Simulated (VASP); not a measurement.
# Pd (Im-3m) in VASP: single point with LDA

Aim: the single point of Pd with LDA.

All numbers are computed with VASP 6.6.1; they aren't measurements. Logs are shortened: lines on timing, memory, paths and dates and some standing lists are left out, and cuts for length are marked.

### 1 The cell of the first run

The structure is cubic, space group Im-3m (No. 229). Conventional cell: a = 3.054 Å, b = 3.054 Å, c = 3.054 Å, α = 90.00°, β = 90.00°, γ = 90.00°. Pd (site symmetry m-3m) has 14 Pd at 2.64 to 3.05 Å within 3.5 Å.

This isn't the form of Pd at room conditions, which is fcc.

### 2 Single point, LDA

INCAR reads:

```
SYSTEM = Pd
PREC     = Accurate       ! precision mode
ENCUT    = 500            ! plane-wave cutoff, eV
EDIFF    = 1E-6           ! SCF threshold, eV
ISMEAR   = 0              ! smearing method
SIGMA    = 0.05           ! smearing width, eV
LREAL    = .FALSE.        ! projectors in reciprocal space
LASPH    = .TRUE.         ! aspherical terms in the spheres
NELM     = 120            ! most SCF steps
ALGO     = Normal         ! electronic algorithm
ISIF     = 2              ! what is computed and relaxed
LWAVE    = .FALSE.        ! write WAVECAR
LCHARG   = .TRUE.         ! write CHGCAR
LELF     = .TRUE.         ! ELF
LVHAR    = .TRUE.       
NBANDS   = 11             ! bands
GGA_COMPAT= .FALSE.
```

KPOINTS reads:

```
Automatic mesh
0
G
  20 20 20
  0 0 0
```

POSCAR reads:

```
Pd
1.0
    1.5269660309      1.5269660309      1.5269660309
   -1.5269660309      1.5269660309      1.5269660309
   -1.5269660309     -1.5269660309      1.5269660309
Pd
1
Direct
    0.0000000000      0.0000000000      0.0000000000
```

Potentials or basis: VASP PAW LDA potentials, release 64 (Pd).

Started as:

```
$ cat potpaw_LDA.64/Pd/POTCAR > POTCAR
$ mpirun -np 1 vasp_std > vasp.out
```

OUTCAR:

```text
SYSTEM = Pd
   PREC = Accurate
   ENCUT = 500
   EDIFF = 1E-6
   ISMEAR = 0
   LREAL = .FALSE.
   LASPH = .TRUE.
   NELM = 120
   ISIF = 2

 ion  position               nearest neighbor table
   1  0.000  0.000  0.000-

  LATTYP: Found a body centered cubic cell.
 ALAT       =     3.0539320618

  Lattice vectors:

 A1 = (   1.5269660309,  -1.5269660309,  -1.5269660309)
 A2 = (   1.5269660309,   1.5269660309,   1.5269660309)
 A3 = (  -1.5269660309,  -1.5269660309,   1.5269660309)

Analysis of symmetry for initial positions (statically):
=====================================================================
 Subroutine PRICEL returns:
 Original cell was already a primitive cell.

 Routine SETGRP: Setting up the symmetry group for a
 body centered cubic supercell.

 Subroutine GETGRP returns: Found 48 space group operations
 (whereof 48 operations were pure point group operations)
 out of a pool of 48 trial point group operations.

The static configuration has the point symmetry O_h .

Analysis of symmetry for dynamics (positions and initial velocities):
=====================================================================
 Subroutine PRICEL returns:
 Original cell was already a primitive cell.

 Routine SETGRP: Setting up the symmetry group for a
 body centered cubic supercell.

 Subroutine GETGRP returns: Found 48 space group operations
 (whereof 48 operations were pure point group operations)
 out of a pool of 48 trial point group operations.

The dynamic configuration has the point symmetry O_h .

 Subroutine INISYM returns: Found 48 space group operations
 (whereof 48 operations are pure point group operations),
 and found     1 'primitive' translations

----------------------------------------------------------------------------------------

                                     Primitive cell

  volume of cell :      14.2413

  direct lattice vectors                    reciprocal lattice vectors
     1.526966031  1.526966031  1.526966031     0.327446708  0.000000000  0.327446708
    -1.526966031  1.526966031  1.526966031    -0.327446708  0.327446708  0.000000000
    -1.526966031 -1.526966031  1.526966031     0.000000000 -0.327446708  0.327446708

  length of vectors
     2.644782747  2.644782747  2.644782747     0.463079575  0.463079575  0.463079575

  position of ions in fractional coordinates (direct lattice)
     0.000000000  0.000000000  0.000000000

  ion indices of the primitive-cell ions
   primitive index   ion index
                 1           1
[... 79 lines left out ...]
   ISYM   =      2    0-nonsym 1-usesym 2-fastsym
   POTIM  = 0.5000    time-step for ionic-motion
   TEBEG  =    0.0;   TEEND  =   0.0 temperature during run
   PSTRESS=    0.0 pullay stress
   NELECT =      10.0000    total number of electrons
   NUPDOWN=      -1.0000    fix difference up-down
   EMIN   =  10.00;   EMAX   =-10.00  energy-range for DOS
   EFERMI =   0.00;   METHOD = LEGACY
   ISMEAR =     0;   SIGMA  =   0.05  broadening in eV -4-tet -1-fermi 0-gaus
   EFERMI_NEDOS =   21; number of points for ismear=-14 and -15
   IALGO  =     38    algorithm
   IMIX   =      4    mixing-type and parameters
     AMIX     =   0.40;   BMIX     =  1.00
     AMIX_MAG =   1.60;   BMIX_MAG =  1.00
  volume/ion in A,a.u.               =      14.24        96.10
  Fermi-wavevector in a.u.,A,eV,Ry     =   1.455098  2.749736 28.807738  2.117309
  Thomas-Fermi vector in A             =   2.572172
   LORBIT       =      0    0 simple, 1 ext, 2 COOP (PROOUT), +10 PAW based schemes
   GGA     = CA    functional components
   LHFCALC =     F    Hartree Fock is set to
   AEXX    =    0.0000 exact exchange contribution
   IVDW    =     0    specifies the selected vdW correction
   LEPSILON=     F    determine dielectric tensor
   LRPA    =     F    only Hartree local field effects (RPA)
 non-spin polarized calculation
 Gauss-broadening in eV      SIGMA  =   0.05
  energy-cutoff  :      500.00
  volume of cell :       14.24
 maximum number of plane-waves:       372
   NGX =  9   NGY =  9   NGZ =  9

 number of electron      10.0000000 magnetization

 number of electron       9.9999995 magnetization

 Free energy of the ion-electron system (eV)
  ---------------------------------------------------
  ext. energy  EPLUGINS =         0.00000000
  ---------------------------------------------------
  free energy    TOTEN  =        -6.44001573 eV

  energy without entropy =       -6.43929197  energy(sigma->0) =       -6.43965385

 E-fermi :  10.1609     XC(G=0): -13.7300

 val. band max:       10.1371968187   @ k =  -0.4500   0.2500   0.1000
 cond. band min:      10.1818829433   @ k =   0.4500   0.4500   0.4500
 fundamental gap:      0.0446861246
 Fermi energy:        10.1608745990

 k-point     1 :       0.0000    0.0000    0.0000
  band No.  band energies     occupation
      1       2.6984      2.00000
      2       7.0289      2.00000
      3       7.0289      2.00000
      4       7.0289      2.00000
      5       9.1860      2.00000
      6       9.1860      2.00000
      7      29.5825      0.00000
      8      29.5825      0.00000
      9      29.5825      0.00000
     10      35.9655      0.00000
     11      38.6515      0.00000
[... 309 lines left out ...]
 k-point    24 :       0.3500    0.1000    0.0000
  band No.  band energies     occupation
      1       4.9940      2.00000
      2       6.2081      2.00000
      3       7.3595      2.00000
      4       8.7794      2.00000
      5       9.4010      2.00000
      6       9.9511      2.00000
      7      24.1900      0.00000
      8      26.8193      0.00000
      9      30.1311      0.00000
     10      32.8859      0.00000
     11      35.9148      0.00000

 [... further k-points ...]

------------------------ aborting loop because EDIFF is reached ----------------------------------------

  FORCE on cell =-STRESS in cart. coord.  units (eV):
  Direction    XX          YY          ZZ          XY          YZ          ZX
  --------------------------------------------------------------------------------------
  -------------------------------------------------------------------------------------
  Total        0.0235053      0.0235053      0.0235053     -0.0000000      0.0000000     -0.0000000
  in kB        2.6444110      2.6444110      2.6444110     -0.0000000      0.0000000     -0.0000000
  external PRESSURE =       2.6444110 kB  Pullay stress =       0.0000000 kB

 VOLUME and BASIS-vectors are now :
 -----------------------------------------------------------------------------
  energy-cutoff  :      500.00
  volume of cell :       14.24
      direct lattice vectors                 reciprocal lattice vectors
     1.526966031  1.526966031  1.526966031     0.327446708  0.000000000  0.327446708
    -1.526966031  1.526966031  1.526966031    -0.327446708  0.327446708  0.000000000
    -1.526966031 -1.526966031  1.526966031     0.000000000 -0.327446708  0.327446708

 POSITION                                       TOTAL-FORCE (eV/Angst)
 -----------------------------------------------------------------------------------
      0.00000      0.00000      0.00000         0.000000      0.000000      0.000000
 -----------------------------------------------------------------------------------
    total drift:                               -0.000000      0.000000      0.000000

  FREE ENERGIE OF THE ION-ELECTRON SYSTEM (eV)
  ---------------------------------------------------
  free  energy   TOTEN  =        -6.4400157324 eV

  energy  without entropy=       -6.4392919736  energy(sigma->0) =       -6.43965385
```

OSZICAR:

```text
N       E                     dE             d eps       ncg     rms          rms(c)
DAV:   1     0.410503536180E+02    0.41050E+02   -0.51017E+03  5672   0.836E+02
DAV:   2    -0.620023723153E+01   -0.47251E+02   -0.45732E+02  6257   0.182E+02
DAV:   3    -0.676687579117E+01   -0.56664E+00   -0.56575E+00  6858   0.213E+01
DAV:   4    -0.676910356274E+01   -0.22278E-02   -0.22275E-02  6832   0.140E+00
DAV:   5    -0.676912579030E+01   -0.22228E-04   -0.22227E-04  7293   0.127E-01    0.884E+00
DAV:   6    -0.646086764981E+01    0.30826E+00   -0.12003E+00  6970   0.891E+00    0.422E+00
DAV:   7    -0.644545149279E+01    0.15416E-01   -0.23400E-02  7298   0.104E+00    0.213E+00
DAV:   8    -0.644001753551E+01    0.54340E-02   -0.17077E-03  7072   0.400E-01    0.846E-02
DAV:   9    -0.644001197493E+01    0.55606E-05   -0.59489E-05  7554   0.684E-02    0.140E-02
DAV:  10    -0.644001580636E+01   -0.38314E-05   -0.20066E-06  7049   0.129E-02    0.594E-03
DAV:  11    -0.644001573245E+01    0.73906E-07   -0.41499E-08  4781   0.147E-03
   1 F= -.64400157E+01 E0= -.64396539E+01  d E =-.723759E-03
```

It took 35 s on 1 thread of Intel Xeon 8481C, shared host; peak memory 0.15 GiB.

What came out:

| Quantity | Value |
| --- | --- |
| Free energy | -6.4400 eV |
| Pressure | 0.3 GPa |
| Band gap on the k mesh | zero (bands 5 and 6 overlap by 1.76 eV) |

Levels at points of the mesh, in eV from the Fermi level:
| k point | band 3 | band 4 | band 5 | band 6 | band 7 | band 8 |
| --- | --- | --- | --- | --- | --- | --- |
| (0.00, 0.00, 0.00) | -3.13 | -3.13 | -0.97 | -0.97 | 19.42 | 19.42 |
| (0.50, 0.00, 0.00) | -1.06 | -0.71 | 0.69 | 1.30 | 8.25 | 15.20 |
| (0.50, 0.50, 0.50) | 0.27 | 0.27 | 0.27 | 9.30 | 9.30 | 9.30 |

The gap in the log of VASP goes by the Fermi energy; the results here count the filled bands.